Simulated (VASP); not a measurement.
A run of VASP 6.6.1:

The input INCAR:

```
SYSTEM = SnS2
  PREC = Accurate
  ENCUT = 500
  EDIFF = 1E-6
  ISMEAR = 0
  SIGMA = 0.01
  LREAL = .FALSE.
  LASPH = .TRUE.
  NELM = 120
  ALGO = Normal
  ISIF = 2
  LWAVE = .FALSE.
  LCHARG = .FALSE.
  GGA = PE
  NBANDS = 93
  GGA_COMPAT = .FALSE.
```

KPOINTS

```
Automatic mesh
0
G
  1 1 1
  0 0 0
```

File POSCAR:

```
SnS2
1.0
    3.7031249140     -6.4140004978      0.0000000000
   -3.7031249140      0.0000000000      6.8276762004
   -5.5546873710     -3.2070002489     -6.8276762004
Sn S
6 12
Direct
    0.6666666667      0.6666666667      0.6666666667
    0.1666666667      0.6666666667      0.6666666667
    0.8333333333      0.3333333333      0.3333333333
    0.3333333333      0.3333333333      0.3333333333
    0.5000000000      0.0000000000      0.0000000000
    0.0000000000      0.0000000000      0.0000000000
    0.4249638867      0.6998555468      0.4834055600
    0.9249638867      0.6998555468      0.4834055600
    0.5916305534      0.3665222134      0.1500722266
    0.0916305534      0.3665222134      0.1500722266
    0.2582972200      0.0331888801      0.8167388933
    0.7582972200      0.0331888801      0.8167388933
    0.7417027800      0.9668111199      0.1832611067
    0.2417027800      0.9668111199      0.1832611067
    0.9083694466      0.6334777866      0.8499277734
    0.4083694466      0.6334777866      0.8499277734
    0.5750361133      0.3001444532      0.5165944400
    0.0750361133      0.3001444532      0.5165944400
```

Potentials or basis: VASP PAW PBE potentials, release 64 (Sn_d, S).

Launch:

```console
$ cat potpaw_PBE.64/Sn_d/POTCAR potpaw_PBE.64/S/POTCAR > POTCAR
$ mpirun -np 1 vasp_gam > vasp.out
```

Hardware: 1 thread of Intel(R) Xeon(R) Platinum 8559C (Emerald Rapids), with other jobs on the host.

Task: How long does it take, and how much memory?

Result: Wall time 48 s on 1 thread of Intel(R) Xeon(R) Platinum 8559C (Emerald Rapids) (shared host), peak memory 0.43 GiB. Counts: scf iterations 15, k points 1.
